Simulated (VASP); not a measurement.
Wanted: the native input for a VASP 6.6.1 run.

```yaml
Task: single point
Functional: LDA
Potentials_or_basis: VASP PAW LDA potentials, release 64 (Ru_pv)
Cutoff: 520 eV
k_mesh: 22 × 22 × 12
Occupations: fermi-dirac, width 0.05 eV
Spin: collinear spin, ferromagnetic start
Starting_moments: "[1.0, 1.0] μB"
Dipole_correction: no
Further_INCAR_settings: ALGO = Normal; EDIFF = 1e-06; NBANDS = 25
```

The structure of Ru lies in POSCAR:

```
Ru
1.0
    2.6044352128      0.0000000000      0.0000000000
   -1.3022176064      2.2555070568      0.0000000000
    0.0000000000      0.0000000000      4.0996542181
Ru
2
Direct
    0.3333333333      0.6666666667      0.2500000000
    0.6666666667      0.3333333333      0.7500000000
```

One way to write it, as run:

INCAR

```
SYSTEM = Ru
ALGO     = Normal         ! electronic algorithm
EDIFF    = 1E-6           ! SCF threshold, eV
ENCUT    = 520            ! plane-wave cutoff, eV
GGA      = CA             ! functional
ISIF     = 2              ! what is computed and relaxed
ISMEAR   = -1             ! smearing method
ISPIN    = 2              ! spin polarisation
LASPH    = .TRUE.         ! aspherical terms in the spheres
LCHARG   = .FALSE.        ! write CHGCAR
LMAXMIX  = 4              ! l up to which the mixer works
LORBIT   = 11             ! projections on sites
LREAL    = .FALSE.        ! projectors in reciprocal space
LWAVE    = .FALSE.        ! write WAVECAR
MAGMOM   = 1 1            ! initial moments
NBANDS   = 25             ! bands
NELM     = 150            ! most SCF steps
PREC     = Accurate       ! precision mode
SIGMA    = 0.05           ! smearing width, eV
```

KPOINTS

```
k-points
0
G
  22 22 12
  0 0 0
```

Potentials or basis: VASP PAW LDA potentials, release 64 (Ru_pv).

The run is started by

```bash
$ cat potpaw_LDA.64/Ru_pv/POTCAR > POTCAR
$ mpirun -np 1 vasp_std > vasp.out
```

Results of the run:

| Property | Result |
| --- | --- |
| Pressure | 38.8 GPa |
| Band gap on the k mesh | zero (filled and empty bands overlap) |
| Net moment | 0.00 μB per cell |
| Valence electrons inside the program's atomic spheres | Ru 12.96 |

Caveat: the cell stands under pressure; an empty level that is flat over the whole mesh can mark a ghost state of the potentials, or a narrow d or f band.

Run time: 4.6 min on 1 thread of Intel Xeon 8481C, with other jobs on the host, peak memory 0.37 GiB.
